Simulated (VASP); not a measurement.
A run of VASP 6.6.1:

File INCAR:

```
SYSTEM = NbAl2C2
ALGO = Normal
EDIFF = 1E-6
ENCUT = 1300
GGA = PE
GGA_COMPAT = .FALSE.
ISIF = 2
ISMEAR = 0
ISPIN = 2
LASPH = .TRUE.
LCHARG = .FALSE.
LMAXMIX = 4
LORBIT = 11
LREAL = .FALSE.
LWAVE = .FALSE.
MAGMOM = 0 0 1 0 0
NBANDS = 26
NELM = 200
PREC = Accurate
SIGMA = 0.1
```

Contents of KPOINTS:

```
k-points
0
G
  6 6 4
  0 0 0
```

The input POSCAR:

```
NbAl2C2
1.0
    4.3970004080      0.0000000000      0.0000000000
   -2.1985002040      3.8079140538      0.0000000000
    0.0000000000      0.0000000000      5.4003181576
Al Nb C
2 1 2
Direct
    0.3333333333      0.6666666667      0.0000000000
    0.6666666667      0.3333333333      0.0000000000
    0.0000000000      0.0000000000      0.5000000000
    0.0000000000      0.0000000000      0.8742439466
    0.0000000000      0.0000000000      0.1257560534
```

Potentials or basis: VASP PAW PBE potentials, release 64 (Al, Nb_sv, C_h).

Launch:

```bash
$ cat potpaw_PBE.64/Al/POTCAR potpaw_PBE.64/Nb_sv/POTCAR potpaw_PBE.64/C_h/POTCAR > POTCAR
$ mpirun -np 1 vasp_std > vasp.out
```

Hardware: 1 thread of Intel(R) Xeon(R) 6975P-C (Granite Rapids), on a shared host.

Task: Estimate the wall time of this run.

Result: Wall time 5.9 min on 1 thread of Intel(R) Xeon(R) 6975P-C (Granite Rapids), with other jobs on the host, peak memory 0.75 GiB. Counts: scf iterations 23, k points 21.
